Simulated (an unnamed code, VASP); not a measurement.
C in VASP and in the unnamed code

File INCAR:

```
SYSTEM = C
PREC = Accurate
ENCUT = 1300
EDIFF = 1E-6
ISMEAR = 0
SIGMA = 0.05
LREAL = .FALSE.
LASPH = .TRUE.
NELM = 120
ALGO = Normal
ISIF = 2
LWAVE = .FALSE.
LCHARG = .FALSE.
GGA = CA
NBANDS = 26
GGA_COMPAT = .FALSE.
```

File KPOINTS:

```
regular mesh
0
G
  12 12 4
  0 0 0
```

POSCAR

```
C
1.0
    2.5186290723      0.0000000000      0.0000000000
   -1.2593145361      2.1811967593      0.0000000000
    0.0000000000      0.0000000000      8.0228736867
C
8
Direct
    0.0000000000      0.0000000000      0.0900147857
    0.0000000000      0.0000000000      0.5900147857
    0.0000000000      0.0000000000      0.4099852143
    0.0000000000      0.0000000000      0.9099852143
    0.3333333333      0.6666666667      0.1578160184
    0.6666666667      0.3333333333      0.6578160184
    0.3333333333      0.6666666667      0.3421839816
    0.6666666667      0.3333333333      0.8421839816
```

Input for the unnamed code:

```yaml
crystal:
  lattice:
    - [2.5186290723, 0.0, 0.0]
    - [-1.2593145361, 2.1811967593, 0.0]
    - [0.0, 0.0, 8.0228736867]
  atoms:
    - { symbol: C, position: [0.0, 0.0, 0.0900147857] }
    - { symbol: C, position: [0.0, 0.0, 0.5900147857] }
    - { symbol: C, position: [0.0, 0.0, 0.4099852143] }
    - { symbol: C, position: [0.0, 0.0, 0.9099852143] }
    - { symbol: C, position: [0.3333333333, 0.6666666667, 0.1578160184] }
    - { symbol: C, position: [0.6666666667, 0.3333333333, 0.6578160184] }
    - { symbol: C, position: [0.3333333333, 0.6666666667, 0.3421839816] }
    - { symbol: C, position: [0.6666666667, 0.3333333333, 0.8421839816] }
basis:
  ecutwfc: 520.0
kpoints:
  mp_grid: { grid: [12, 12, 4] }
hamiltonian:
  xc: lda
  pseudopotentials: { kind: paw, paw: { folder: soft_1 } }
scf:
  occupations: { method: gaussian, width: 0.05 }
output:
  forces: true
  stress: true
  eigenvalues: true
```

Change from the starting cell: mode 21 frozen in at -0.024 Å, strain +e along z and -e/2 along x and y -0.0233.

Alike in both runs: task single point; functional LDA; k mesh 12 × 12 × 4; occupations gaussian, width 0.05 eV; no spin polarisation.

```csv
,VASP,unnamed code
version,VASP 6.6.1,unnamed code
potentials or method,"VASP PAW LDA potentials, release 64 (C_h)","scalar-relativistic, plane waves, PAW"
plane-wave cutoff (eV),1300,520
valence electrons in the cell,32,32
```

VASP gave:

| Property | Result |
| --- | --- |
| gap on the k mesh at the Fermi level (eV) | 3.82 |
| least direct gap on the mesh (eV) | 4.20 |
| pressure (GPa) | 3.9 |
| traceless stress, the component that is largest in VASP (GPa) | 36.49 |
| rms of the force components (eV/Å) | 1.223 |

**Question.** Which values does the unnamed code return?

**Answer.** gap on the k mesh at the Fermi level (eV): 3.83; least direct gap on the mesh (eV): 4.20; pressure (GPa): 2.9; traceless stress, the component that is largest in VASP (GPa): 36.32; rms of the force components (eV/Å): 1.218.

The unnamed code warns that its potentials were made for another functional, while VASP's fit it. LDA's correlation is that of Perdew and Zunger in VASP and of Perdew and Wang (1992) in the unnamed code. Atom by atom the forces differ by 0.005 eV/Å (rms over components).

Cost of the runs:

- unnamed code: 4.5 s of wall time on 2 threads of an Arm Neoverse N1, started by `dft run input.yaml --threads 2 --pin off --max-ram 4096MiB --backend cpu --events-out ev --progress --plain --runs-dir out`.

Each run was timed once on a host shared with other jobs, which can slow it. A time includes anything else that the run computed. The unnamed code was a development build. These times show the scale of the cost.
